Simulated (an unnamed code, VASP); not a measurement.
CsH: VASP beside the unnamed code

```
Cs H
1.0
     0.00000    3.22995    3.22995
     3.22995    0.00000    3.22995
     3.22995    3.22995    0.00000
Cs H
1 1
Direct
  0.00000 0.00000 0.00000
  0.50000 0.50000 0.50000
```

Alike in both runs: task relaxation of the atoms; functional r2SCAN; k mesh 8 × 8 × 8; occupations fermi-dirac, width 0.02 eV; no spin polarisation.

|  | VASP | unnamed code |
| --- | --- | --- |
| version | VASP 6.6.1 | unnamed code |
| potentials or method | VASP PAW PBE potentials, release 64 (Cs_sv, H) | PAW plane waves |
| plane-wave cutoff (eV) | 520 | 500 |
| valence electrons in the cell | 10 | 10 |

```tsv
	VASP	unnamed code	unnamed code less VASP
gap on the k mesh at the Fermi level, each at its own relaxed structure (eV)	2.71	2.72	+0.014
```

VASP's potentials were made for PBE, not for r2SCAN. The unnamed code's warnings: stress scf threshold loose.

Spin-orbit coupling is off throughout. Noted on VASP's run: the relaxation stopped at its first step, so nothing moved.

Time and hardware:

- unnamed code: 3.7 s of wall time on 2 threads of an Intel Xeon Platinum 8488C (Sapphire Rapids), started by `dft run input.yaml --threads 2 --pin off --max-ram 5632MiB --backend cpu --events-out ev --progress --plain --runs-dir out`.

Each time is that of a single run on a host shared with other jobs, which can slow it. The unnamed code's time covers its whole relaxation. The unnamed code was a development build.
